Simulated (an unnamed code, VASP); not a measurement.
## One calculation of In3Sb, two programs

Contents of INCAR:

```
ALGO = Fast
EDIFF = 1E-7
ENCUT = 520
GGA = PS
ISIF = 2
ISMEAR = 1
LASPH = T
LCHARG = F
LREAL = F
LWAVE = F
NBANDS = 30
NELM = 80
PREC = Accurate
SIGMA = 0.2
```

Contents of KPOINTS:

```
k-points
0
Gamma
  10 10 10
```

Contents of POSCAR:

```
In3Sb
1.0
    4.8369620000      0.0000000000      0.0000000000
    0.0000000000      4.8369620000      0.0000000000
    0.0000000000      0.0000000000      4.8369620000
In Sb
3 1
Direct
    0.5000000000      0.5000000000      0.0000000000
    0.5000000000      0.0000000000      0.5000000000
    0.0000000000      0.5000000000      0.5000000000
    0.0000000000      0.0000000000      0.0000000000
```

Input for the unnamed code:

```yaml
crystal:
  lattice:
    - [4.836962, 0.0, 0.0]
    - [0.0, 4.836962, 0.0]
    - [0.0, 0.0, 4.836962]
  atoms:
    - { symbol: In, position: [0.5, 0.5, 0.0] }
    - { symbol: In, position: [0.5, 0.0, 0.5] }
    - { symbol: In, position: [0.0, 0.5, 0.5] }
    - { symbol: Sb, position: [0.0, 0.0, 0.0] }
basis:
  ecutwfc: 420
kpoints:
  mp_grid: { grid: [10, 10, 10] }
hamiltonian:
  xc: pbesol
scf:
  occupations: { method: methfessel_paxton, width: 0.2 }
output:
  forces: true
  stress: true
  eigenvalues: true
```

Alike in both runs: task single point; functional PBEsol; k mesh 10 × 10 × 10; occupations methfessel-paxton of order 1, width 0.2 eV; no spin polarisation.

|  | VASP | unnamed code |
| --- | --- | --- |
| version | VASP 6.6.1 | unnamed code |
| potentials or method | VASP PAW PBE potentials, release 64 (In_d, Sb) | scalar-relativistic, plane waves, PAW |
| plane-wave cutoff (eV) | 520 | 420 |
| valence electrons in the cell | 44 | 54 |

```csv
,VASP,unnamed code,unnamed code less VASP
gap on the k mesh at the Fermi level (eV),none,none,-
pressure (GPa),-2.7,-2.7,+0.02
```

VASP's potentials were made for PBE, not for PBEsol. A gap of «none» marks a metal or a gap that the smearing closes. VASP's potentials hold 44 valence electrons a cell and the unnamed code's 54, so a difference there can come from the potentials and not from the codes.

Spin-orbit coupling is off throughout.

How long it took:

|  | unnamed code | VASP |
| --- | --- | --- |
| wall time | 13 s | not given |
| run on | 1 thread | 1 core |
| processor | Intel Xeon at 2.7 GHz | AMD EPYC 7R13 (Zen 3) |
| launch command | `dft run input.yaml --threads 1 --pin off --max-ram 2560MiB --backend cpu --events-out ev --progress --plain --runs-dir out` | `mpirun -np 1 vasp_std > vasp.out` |

Each run was timed once on a shared host, so it is rough. A time includes anything else that the run computed. The unnamed code was a development build.
